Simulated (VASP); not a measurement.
**Li16HO7 (a cell with a defect): electric field gradients with PBE**

Li16HO7 (a cell with a defect):

```
Li H O
1.0
     0.00000    4.61000    4.61000
     4.61000    0.00000    4.61000
     4.61000    4.61000    0.00000
Li H O
16 1 7
Direct
  0.12500 0.12500 0.12500
  0.12500 0.12500 0.62500
  0.12500 0.62500 0.12500
  0.12500 0.62500 0.62500
  0.62500 0.12500 0.12500
  0.62500 0.12500 0.62500
  0.62500 0.62500 0.12500
  0.62500 0.62500 0.62500
  0.37500 0.37500 0.37500
  0.37500 0.37500 0.87500
  0.37500 0.87500 0.37500
  0.37500 0.87500 0.87500
  0.87500 0.37500 0.37500
  0.87500 0.37500 0.87500
  0.87500 0.87500 0.37500
  0.87500 0.87500 0.87500
  0.00000 0.00000 0.00000
  0.00000 0.00000 0.50000
  0.00000 0.50000 0.00000
  0.00000 0.50000 0.50000
  0.50000 0.00000 0.00000
  0.50000 0.00000 0.50000
  0.50000 0.50000 0.00000
  0.50000 0.50000 0.50000
```

```
Program                : VASP 6.6.1
Task                   : electric field gradients
Functional             : PBE
Potentials or basis    : VASP PAW PBE potentials, release 64 (Li_sv, H, O)
Cutoff                 : 650 eV
k mesh                 : 4 × 4 × 4
Occupations            : fermi-dirac, width 0.01 eV
Spin                   : collinear spin, zero start
Starting moments       : [0.0, 0.0, 0.0, 0.0, 0.0, 0.0, 0.0, 0.0, 0.0, 0.0, 0.0, 0.0, 0.0, 0.0, 0.0, 0.0, 0.0, 0.0, 0.0, 0.0, 0.0, 0.0, 0.0, 0.0] μB
Dipole correction      : no
Charge                 : 1
Further INCAR settings : ALGO = Normal; EDIFF = 1e-08; NBANDS = 68; NELECT = 90.0
```

```yaml
Largest_force: 1.134 eV/Å
Net_moment: 0.00 μB per cell
Largest_electric_field_gradient_by_atom: Li +1.9, -0.3 (each value once); H +0.0; O +20.6, +0.0 (each value once) V/Å²
Valence_electrons_inside_the_program's_atomic_spheres: Li 2.11; H 0.56; O 5.01, 5.02 (each value once)
```

Forces on the atoms (eV/Å):
```
Li   0.655  0.655  0.655
Li  -0.655 -0.655  0.655
Li  -0.655  0.655 -0.655
Li  -0.090  0.090  0.090
Li   0.655 -0.655 -0.655
Li   0.090 -0.090  0.090
Li   0.090  0.090 -0.090
Li  -0.090 -0.090 -0.090
Li   0.090  0.090  0.090
Li  -0.090 -0.090  0.090
Li  -0.090  0.090 -0.090
Li  -0.655  0.655  0.655
Li   0.090 -0.090 -0.090
Li   0.655 -0.655  0.655
Li   0.655  0.655 -0.655
Li  -0.655 -0.655 -0.655
H    0.000  0.000  0.000
O    0.000  0.000  0.000
O    0.000  0.000  0.000
O    0.000  0.000  0.000
O    0.000  0.000  0.000
O    0.000  0.000  0.000
O    0.000  0.000  0.000
O    0.000  0.000  0.000
```

Levels at points of the mesh, in eV from the Fermi level:
Spin up:
```tsv
k point	band 43	band 44	band 45	band 46	band 47	band 48
(0.00, 0.00, 0.00)	-0.32	-0.32	-0.32	4.43	4.43	4.94
(0.50, 0.00, 0.00)	-0.92	-0.45	-0.45	4.16	4.75	4.75
(0.50, 0.50, 0.00)	-0.86	-0.69	-0.69	3.85	4.80	4.80
```
Spin down:
```tsv
k point	band 41	band 42	band 43	band 44	band 45	band 46	band 47	band 48	band 49	band 50
(0.00, 0.00, 0.00)	-0.83	-0.83	-0.32	-0.32	-0.32	4.43	4.43	4.94	5.69	5.69
(0.50, 0.00, 0.00)	-1.06	-0.92	-0.92	-0.45	-0.45	4.16	4.75	4.75	6.32	6.32
(0.50, 0.50, 0.00)	-1.10	-0.92	-0.86	-0.69	-0.69	3.85	4.80	4.80	6.06	6.25
```

Electric field gradients, principal values (V/Å²):
```csv
atom,least,middle,greatest (by size)
1 Li,-0.962,-0.962,1.924
2 Li,-0.962,-0.967,1.929
3 Li,-0.962,-0.967,1.929
4 Li,0.142,0.147,-0.290
5 Li,-0.962,-0.967,1.929
6 Li,0.142,0.147,-0.290
7 Li,0.142,0.147,-0.290
8 Li,0.147,0.147,-0.294
9 Li,0.147,0.147,-0.294
10 Li,0.142,0.147,-0.290
11 Li,0.142,0.147,-0.290
12 Li,-0.962,-0.967,1.929
13 Li,0.142,0.147,-0.290
14 Li,-0.962,-0.967,1.929
15 Li,-0.962,-0.967,1.929
16 Li,-0.962,-0.962,1.924
17 H,-0.001,-0.001,0.002
18 O,-10.140,-10.430,20.570
19 O,-10.140,-10.430,20.570
20 O,-10.140,-10.430,20.570
21 O,-10.140,-10.430,20.570
22 O,-10.140,-10.430,20.570
23 O,-10.140,-10.430,20.570
24 O,-0.001,0.001,0.001
```

It took 12 min on 1 thread of Oxide Virtual Turin-like Processor, on a shared host, peak memory 0.59 GiB.

Caveat: the cell carries a net charge on a neutralising background, which shifts energy and pressure; the cell is charged against a uniform background, so pressure and absolute levels hang on convention; without QUAD_EFG the Cq values of the log hold for a quadrupole moment of 1 mb, not for the nuclei.
